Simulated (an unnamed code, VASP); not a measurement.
# Y in VASP and in the unnamed code

```
Y
1.0
     3.60475    0.00000    0.00000
    -1.80237    3.12180    0.00000
     0.00000    0.00000   11.56878
Y
4
Direct
  0.00000 0.00000 0.00000
  0.00000 0.00000 0.50000
  0.33333 0.66667 0.25000
  0.66667 0.33333 0.75000
```

Change from the starting cell: volume scaled by 1, norm-conserving files.

Alike in both runs: task single point; functional PBE; k mesh 10 × 10 × 3; occupations fermi-dirac, width 0.08 eV; no spin polarisation.

```csv
,VASP,unnamed code
version,VASP 6.6.1,unnamed code
potentials or method,"VASP PAW PBE potentials, release 64 (Y_sv)",scalar-relativistic
plane-wave cutoff (eV),520,980
valence electrons in the cell,44,44
```

|  | VASP | unnamed code | unnamed code less VASP |
| --- | --- | --- | --- |
| pressure (GPa) | 0.0 | 0.0 | +0.06 |

Time and hardware:

|  | VASP | unnamed code |
| --- | --- | --- |
| wall time | not given | 11 s |
| run on | 1 core | 1 thread |
| processor | AMD EPYC 9755 | Arm Neoverse V2 |
| launch command | `mpirun -np 1 vasp_std > vasp.out` | `dft run input.yaml --threads 1 --pin off --max-ram 3072MiB --backend cpu --events-out ev --progress --plain --runs-dir out` |

Each time is that of a single run on a host shared with other jobs, which can slow it. A time includes anything else that the run computed. The unnamed code was a development build.
